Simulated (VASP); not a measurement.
# MoS2 (P6_3/mmc) in VASP: single point with PBE

Aim: the single point of MoS2 with PBE.

Everything below comes from runs of VASP 6.6.1. Logs are shortened: lines on timing, memory, paths and dates and some standing lists are left out, and cuts for length are marked.

## (1) The cell of the first run

The structure is hexagonal, space group P6_3/mmc (No. 194). The conventional cell has a = 3.169 Å, b = 3.169 Å, c = 12.324 Å, α = 90.00°, β = 90.00°, γ = 120.00°. Mo (site symmetry -6m2) has 6 S at 2.41 Å and 6 Mo at 3.17 Å within 3.2 Å. S (site symmetry 3m) has 3 Mo at 2.41 Å and 7 S at 3.13 to 3.17 Å within 3.2 Å.

## (2) Single point, PBE

INCAR

```
PREC = Accurate
ENCUT = 500
EDIFF = 1E-6
ISMEAR = 0
SIGMA = 0.05
LREAL = F
LASPH = T
NELM = 120
ALGO = Normal
ISIF = 2
LWAVE = F
LCHARG = F
GGA = PE
NBANDS = 35
GGA_COMPAT = F
```

KPOINTS

```
regular mesh
0
Gamma
  10 10 3
```

POSCAR

```
MoS2
1.0
    3.1690000000      0.0000000000      0.0000000000
   -1.5845000000      2.7444350000      0.0000000000
    0.0000000000      0.0000000000     12.3240000000
Mo S
2 4
Direct
    0.3333333333      0.6666666667      0.2500000000
    0.6666666667      0.3333333333      0.7500000000
    0.3333333333      0.6666666667      0.6230000000
    0.6666666667      0.3333333333      0.1230000000
    0.3333333333      0.6666666667      0.8770000000
    0.6666666667      0.3333333333      0.3770000000
```

Potentials or basis: VASP PAW PBE potentials, release 64 (Mo_sv, S).

On the command line:

```
cat potpaw_PBE.64/Mo_sv/POTCAR potpaw_PBE.64/S/POTCAR > POTCAR
mpirun -np 1 vasp_std > vasp.out
```

OUTCAR:

```text
PREC = Accurate
   ENCUT = 500
   EDIFF = 1E-6
   ISMEAR = 0
   LREAL = F
   LASPH = T
   NELM = 120
   ISIF = 2
   GGA = PE

 ion  position               nearest neighbor table
   1  0.333  0.667  0.250-   4 2.41   6 2.41   4 2.41   6 2.41   4 2.41   6 2.41
   2  0.667  0.333  0.750-   3 2.41   5 2.41   3 2.41   5 2.41   3 2.41   5 2.41
   3  0.333  0.667  0.623-   2 2.41   2 2.41   2 2.41
   4  0.667  0.333  0.123-   1 2.41   1 2.41   1 2.41
   5  0.333  0.667  0.877-   2 2.41   2 2.41   2 2.41
   6  0.667  0.333  0.377-   1 2.41   1 2.41   1 2.41

  LATTYP: Found a hexagonal cell.
 ALAT       =     3.1690000000
 C/A-ratio  =     3.8889239508

  Lattice vectors:

 A1 = (   3.1690000000,   0.0000000000,   0.0000000000)
 A2 = (  -1.5845000000,   2.7444350000,   0.0000000000)
 A3 = (   0.0000000000,   0.0000000000,  12.3240000000)

Analysis of symmetry for initial positions (statically):
=====================================================================
 Subroutine PRICEL returns:
 Original cell was already a primitive cell.

 Routine SETGRP: Setting up the symmetry group for a
 hexagonal supercell.

 Subroutine GETGRP returns: Found 24 space group operations
 (whereof 12 operations were pure point group operations)
 out of a pool of 24 trial point group operations.

The static configuration has the point symmetry D_3d.
 The point group associated with its full space group is D_6h.

Analysis of symmetry for dynamics (positions and initial velocities):
=====================================================================
 Subroutine PRICEL returns:
 Original cell was already a primitive cell.

 Routine SETGRP: Setting up the symmetry group for a
 hexagonal supercell.

 Subroutine GETGRP returns: Found 24 space group operations
 (whereof 12 operations were pure point group operations)
 out of a pool of 24 trial point group operations.

The dynamic configuration has the point symmetry D_3d.
 The point group associated with its full space group is D_6h.

 Subroutine INISYM returns: Found 24 space group operations
 (whereof 12 operations are pure point group operations),
 and found     1 'primitive' translations

----------------------------------------------------------------------------------------

                                     Primitive cell

  volume of cell :     107.1832

  direct lattice vectors                    reciprocal lattice vectors
     3.169000000  0.000000000  0.000000000     0.315556958  0.182186862  0.000000000
    -1.584500000  2.744435000  0.000000000     0.000000000  0.364373724  0.000000000
     0.000000000  0.000000000 12.324000000     0.000000000  0.000000000  0.081142486

  length of vectors
     3.169000000  3.169000429 12.324000000     0.364373773  0.364373724  0.081142486

  position of ions in fractional coordinates (direct lattice)
     0.333333333  0.666666667  0.250000000
     0.666666667  0.333333333  0.750000000
     0.333333333  0.666666667  0.623000000
     0.666666667  0.333333333  0.123000000
     0.333333333  0.666666667  0.877000000
     0.666666667  0.333333333  0.377000000

  ion indices of the primitive-cell ions
   primitive index   ion index
                 1           1
                 2           2
                 3           3
                 4           4
                 5           5
                 6           6

----------------------------------------------------------------------------------------

 KPOINTS: regular mesh

Automatic generation of k-mesh.
 Grid dimensions read from file:
 generate k-points for:   10   10    3

 Generating k-lattice:

  Cartesian coordinates                     Fractional coordinates (reciprocal lattice)
     0.031555696  0.018218686  0.000000000     0.100000000 -0.000000000  0.000000000
     0.000000000  0.036437372  0.000000000     0.000000000  0.100000000  0.000000000
     0.000000000  0.000000000  0.027047495     0.000000000  0.000000000  0.333333333

  Length of vectors
     0.036437377  0.036437372  0.027047495

  Shift w.r.t. Gamma in fractional coordinates (k-lattice)
     0.000000000  0.000000000  0.000000000

 Subroutine IBZKPT returns following result:
 ===========================================

 Found     28 irreducible k-points:

 Following reciprocal coordinates:
            Coordinates               Weight
  0.000000  0.000000  0.000000      1.000000
  0.100000  0.000000  0.000000      6.000000
  0.200000  0.000000  0.000000      6.000000
  0.300000  0.000000  0.000000      6.000000
  0.400000 -0.000000  0.000000      6.000000
  0.500000 -0.000000  0.000000      3.000000
[... 16 lines left out ...]
  0.300000  0.100000  0.333333     24.000000
  0.400000  0.100000  0.333333     24.000000
 [... further k-points ...]
   k-points           NKPTS =     28   k-points in BZ     NKDIM =     28   number of bands    NBANDS=     35
   number of dos      NEDOS =    301   number of ions     NIONS =      6
   total plane-waves  NPLWV =  51840
   dimension x,y,z NGX =    24 NGY =   24 NGZ =   90
   dimension x,y,z NGXF=    48 NGYF=   48 NGZF=  180
   ions per type =               2   4
   NGX,Y,Z   is equivalent  to a cutoff of  12.59, 12.59, 12.14 a.u.
   NGXF,Y,Z  is equivalent  to a cutoff of  25.18, 25.18, 24.28 a.u.
 SYSTEM =  unknown system
   PREC   = accura    normal or accurate (medium, high low for compatibility)
   ISTART =      0    job   : 0-new  1-cont  2-samecut
   ICHARG =      2    charge: 1-file 2-atom 10-const
   ISPIN  =      1    spin polarized calculation?
   LNONCOLLINEAR =      F non collinear calculations
   LSORBIT =      F    spin-orbit coupling
   LASPH  =      T    aspherical Exc in radial PAW
   ENCUT  =  500.0 eV  36.75 Ry    6.06 a.u.   5.78  5.78 22.47*2*pi/ulx,y,z
   NELM   =    120;   NELMIN=  2; NELMDL= -5     # of ELM steps
   EDIFF  = 0.1E-05   stopping-criterion for ELM
   LREAL  =      F    real-space projection
   EDIFFG = 0.1E-04   stopping-criterion for IOM
   NSW    =      0    number of steps for IOM
   IBRION =     -1    ionic relax: 0-MD 1-quasi-New 2-CG
   NFREE  =      0    steps in history (QN), initial steepest desc. (CG)
   ISIF   =      2    stress and relaxation
   ISYM   =      2    0-nonsym 1-usesym 2-fastsym
   POTIM  = 0.5000    time-step for ionic-motion
   TEBEG  =    0.0;   TEEND  =   0.0 temperature during run
   PSTRESS=    0.0 pullay stress
   NELECT =      52.0000    total number of electrons
   NUPDOWN=      -1.0000    fix difference up-down
   EMIN   =  10.00;   EMAX   =-10.00  energy-range for DOS
   EFERMI =   0.00;   METHOD = LEGACY
   ISMEAR =     0;   SIGMA  =   0.05  broadening in eV -4-tet -1-fermi 0-gaus
   EFERMI_NEDOS =   21; number of points for ismear=-14 and -15
   IALGO  =     38    algorithm
   IMIX   =      4    mixing-type and parameters
     AMIX     =   0.40;   BMIX     =  1.00
     AMIX_MAG =   1.60;   BMIX_MAG =  1.00
  volume/ion in A,a.u.               =      17.86       120.55
  Fermi-wavevector in a.u.,A,eV,Ry     =   1.286373  2.430893 22.514323  1.654756
  Thomas-Fermi vector in A             =   2.418452
   LORBIT       =      0    0 simple, 1 ext, 2 COOP (PROOUT), +10 PAW based schemes
   GGA     = PE    functional components
   LHFCALC =     F    Hartree Fock is set to
   AEXX    =    0.0000 exact exchange contribution
   IVDW    =     0    specifies the selected vdW correction
   LEPSILON=     F    determine dielectric tensor
   LRPA    =     F    only Hartree local field effects (RPA)
 non-spin polarized calculation
 Gauss-broadening in eV      SIGMA  =   0.05
  energy-cutoff  :      500.00
  volume of cell :      107.18
 maximum number of plane-waves:      2748
 NGX is ok and might be reduce to    24

 number of electron      51.9999989 magnetization

 Free energy of the ion-electron system (eV)
  ---------------------------------------------------
  ext. energy  EPLUGINS =         0.00000000
  ---------------------------------------------------
  free energy    TOTEN  =       -43.61375637 eV

  energy without entropy =      -43.61375637  energy(sigma->0) =      -43.61375637

 E-fermi :   7.8745     XC(G=0): -10.8174

 val. band max:        7.4845078081   @ k =   0.0000   0.0000   0.0000
 cond. band min:       8.4269048632   @ k =   0.2000   0.2000   0.0000
 fundamental gap:      0.9423970552
 Fermi energy:         7.8744869090

 k-point     1 :       0.0000    0.0000    0.0000
  band No.  band energies     occupation
      1     -54.0198      2.00000
      2     -54.0198      2.00000
      3     -28.1687      2.00000
      4     -28.1687      2.00000
      5     -27.9497      2.00000
      6     -27.9497      2.00000
[... 27 lines left out ...]
     34       9.9297      0.00000
     35      13.0546      0.00000

 k-point     2 :       0.1000    0.0000    0.0000
  band No.  band energies     occupation
      1     -54.0160      2.00000
      2     -54.0160      2.00000
      3     -28.1613      2.00000
      4     -28.1612      2.00000
      5     -27.9877      2.00000
      6     -27.9877      2.00000
[... 27 lines left out ...]
     34       9.8982      0.00000
     35      13.7368      0.00000

 k-point     3 :       0.2000    0.0000    0.0000
  band No.  band energies     occupation
      1     -54.0062      2.00000
      2     -54.0061      2.00000
      3     -28.1418      2.00000
      4     -28.1418      2.00000
      5     -28.0860      2.00000
      6     -28.0860      2.00000
[... 27 lines left out ...]
     34      10.4658      0.00000
     35      14.8158      0.00000

 k-point     4 :       0.3000    0.0000    0.0000
  band No.  band energies     occupation
      1     -53.9939      2.00000
      2     -53.9939      2.00000
      3     -28.2055      2.00000
      4     -28.2055      2.00000
      5     -28.1176      2.00000
      6     -28.1176      2.00000
[... 27 lines left out ...]
     34      10.9707      0.00000
     35      14.5957      0.00000

 k-point     5 :       0.4000   -0.0000    0.0000
  band No.  band energies     occupation
      1     -53.9840      2.00000
      2     -53.9840      2.00000
      3     -28.3005      2.00000
      4     -28.3005      2.00000
      5     -28.0980      2.00000
      6     -28.0979      2.00000
[... 638 lines left out ...]
 k-point    22 :       0.2000    0.1000    0.3333
  band No.  band energies     occupation
      1     -53.9981      2.00000
      2     -53.9981      2.00000
      3     -28.1552      2.00000
      4     -28.1552      2.00000
      5     -28.1260      2.00000
      6     -28.1260      2.00000
[... 27 lines left out ...]
     34      10.9797      0.00000
     35      15.2379      0.00000

 k-point    23 :       0.3000    0.1000    0.3333
  band No.  band energies     occupation
      1     -53.9870      2.00000
      2     -53.9870      2.00000
      3     -28.2555      2.00000
      4     -28.2555      2.00000
      5     -28.1041      2.00000
      6     -28.1040      2.00000
[... 27 lines left out ...]
     34      11.2990      0.00000
     35      14.2618      0.00000

 k-point    24 :       0.4000    0.1000    0.3333
  band No.  band energies     occupation
      1     -53.9802      2.00000
      2     -53.9802      2.00000
      3     -28.3166      2.00000
      4     -28.3166      2.00000
      5     -28.0905      2.00000
      6     -28.0904      2.00000
[... 27 lines left out ...]
     34      11.2430      0.00000
     35      13.3651      0.00000

 [... further k-points ...]

------------------------ aborting loop because EDIFF is reached ----------------------------------------

  FORCE on cell =-STRESS in cart. coord.  units (eV):
  Direction    XX          YY          ZZ          XY          YZ          ZX
  --------------------------------------------------------------------------------------
  -------------------------------------------------------------------------------------
  Total        1.1573756      1.1573760      1.3968913     -0.0000000      0.0000000     -0.0000000
  in kB       17.3004748     17.3004810     20.8807611     -0.0000000      0.0000000     -0.0000000
  external PRESSURE =      18.4939056 kB  Pullay stress =       0.0000000 kB

 VOLUME and BASIS-vectors are now :
 -----------------------------------------------------------------------------
  energy-cutoff  :      500.00
  volume of cell :      107.18
      direct lattice vectors                 reciprocal lattice vectors
     3.169000000  0.000000000  0.000000000     0.315556958  0.182186862  0.000000000
    -1.584500000  2.744435000  0.000000000     0.000000000  0.364373724  0.000000000
     0.000000000  0.000000000 12.324000000     0.000000000  0.000000000  0.081142486

 POSITION                                       TOTAL-FORCE (eV/Angst)
 -----------------------------------------------------------------------------------
     -0.00000      1.82962      3.08100         0.000000     -0.000000      0.000000
      1.58450      0.91481      9.24300         0.000000      0.000000      0.000000
     -0.00000      1.82962      7.67785        -0.000000     -0.000000      0.078008
      1.58450      0.91481      1.51585         0.000000     -0.000000      0.078008
     -0.00000      1.82962     10.80815        -0.000000     -0.000000     -0.078008
      1.58450      0.91481      4.64615        -0.000000      0.000000     -0.078008
 -----------------------------------------------------------------------------------
    total drift:                                0.000000     -0.000000      0.000000

  FREE ENERGIE OF THE ION-ELECTRON SYSTEM (eV)
  ---------------------------------------------------
  free  energy   TOTEN  =       -43.6137563686 eV

  energy  without entropy=      -43.6137563686  energy(sigma->0) =      -43.61375637
```

Wall time 2.3 min (1 thread of Intel Xeon 8481C, shared host); peak memory 0.25 GiB.

Results:

- Free energy: -43.6138 eV
- Pressure: 1.8 GPa
- Largest force: 0.078 eV/Å
- Band gap on the k mesh: 0.94 eV (least direct gap 1.87 eV)

Forces in eV/Å, atoms in the order of the input:
```
Mo   0.000  0.000  0.000
Mo   0.000  0.000  0.000
S    0.000  0.000  0.078
S    0.000  0.000  0.078
S    0.000  0.000 -0.078
S    0.000  0.000 -0.078
```

Levels at points of the mesh, in eV from the valence-band top:
```csv
k point,band 22,band 23,band 24,band 25,band 26,band 27,band 28,band 29,band 30,band 31
"(0.00, 0.00, 0.00)",-2.12,-2.12,-1.18,-1.14,0.00,2.11,2.11,2.14,2.14,2.27
"(0.50, 0.00, 0.00)",-2.48,-1.72,-1.52,-1.39,-1.27,1.61,1.66,2.01,2.27,2.87
```

Caveat: this functional lacks dispersion, which binds layers or chains, so the pressure and a relaxed spacing across them are unreliable. A k mesh can miss the band edges.
